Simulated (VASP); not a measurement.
A run of VASP 6.6.1:

INCAR

```
PREC = Accurate
ENCUT = 600
EDIFF = 1E-6
ISMEAR = 0
SIGMA = 0.1
LREAL = False
LASPH = True
NELM = 120
ALGO = Normal
ISIF = 2
LWAVE = False
LCHARG = False
GGA = PE
NBANDS = 24
GGA_COMPAT = False
```

File KPOINTS:

```
Automatic mesh
0
Gamma
  6 6 6
```

POSCAR

```
TaC5
1.0
    0.0000000000      2.9209692350      2.9209692350
    2.9209692350      0.0000000000      2.9209692350
    2.9209692350      2.9209692350      0.0000000000
Ta C
1 5
Direct
    0.0000000000      0.0000000000      0.0000000000
    0.2164407236      0.5945197588      0.5945197588
    0.5945197588      0.2164407236      0.5945197588
    0.2500000000      0.2500000000      0.2500000000
    0.5945197588      0.5945197588      0.2164407236
    0.5945197588      0.5945197588      0.5945197588
```

Potentials or basis: VASP PAW PBE potentials, release 64 (Ta_pv, C).

The run is started by

```sh
$ cat potpaw_PBE.64/Ta_pv/POTCAR potpaw_PBE.64/C/POTCAR > POTCAR
$ mpirun -np 1 vasp_std > vasp.out
```

Hardware: 1 thread of Intel Xeon 8481C, on a shared host.

Question: How long does it take, and how much memory?

Answer: Wall time 42 s on 1 thread of Intel Xeon 8481C, on a shared host, peak memory 0.21 GiB. Counts: scf iterations 14, k points 16.
